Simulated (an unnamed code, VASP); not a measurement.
# One calculation of ZrSb3, two programs

```
Zr Sb
1.0
     6.49387    0.00000    0.00000
    -3.24693    5.62386    0.00000
     0.00000    0.00000    5.57082
Zr Sb
2 6
Direct
  0.33333 0.66667 0.25000
  0.66667 0.33333 0.75000
  0.82252 0.64503 0.25000
  0.17748 0.82252 0.75000
  0.35497 0.17748 0.25000
  0.17748 0.35497 0.75000
  0.82252 0.17748 0.25000
  0.64503 0.82252 0.75000
```

Alike in both runs: functional PBE; k mesh 6 × 6 × 8; occupations gaussian, width 0.1 eV; no spin polarisation.

The unnamed code relaxed the structure, and its values are those at the end. VASP's run is a single point on that final structure, the one shown.

```csv
,VASP,unnamed code
version,VASP 6.6.1,unnamed code
potentials or method,"VASP PAW PBE potentials, release 64 (Zr_sv, Sb)","scalar-relativistic, plane waves, PAW"
plane-wave cutoff (eV),520,420
valence electrons in the cell,54,114
```

```tsv
	VASP	unnamed code	unnamed code less VASP
gap on the k mesh at the Fermi level (eV)	none	none	-
pressure (GPa)	0.0	0.0	-0.01
rms of the force components (eV/Å)	0.009	0.000	-0.0092
```

A gap of «none» marks a metal or a gap that the smearing closes. With one functional, cell and mesh, what is left measures potentials, basis and numerics. VASP's potentials hold 54 valence electrons a cell and the unnamed code's 114, so a difference there can come from the potentials and not from the codes.

Spin-orbit coupling is off throughout.

Cost of the runs:

|  | unnamed code | VASP |
| --- | --- | --- |
| wall time | 257 s | not given |
| run on | 1 thread | 1 core |
| processor | Arm Neoverse V2 | Intel Xeon 6975P-C (Granite Rapids) |
| launch command | `dft run input.yaml --threads 1 --pin off --max-ram 2560MiB --backend cpu --events-out ev --progress --plain --runs-dir out` | `mpirun -np 1 vasp_std > vasp.out` |

Each run was timed once on a host shared with other jobs, which can slow it. The unnamed code's time covers its whole relaxation, of 7 steps. The unnamed code was a development build. These times show the scale of the cost.
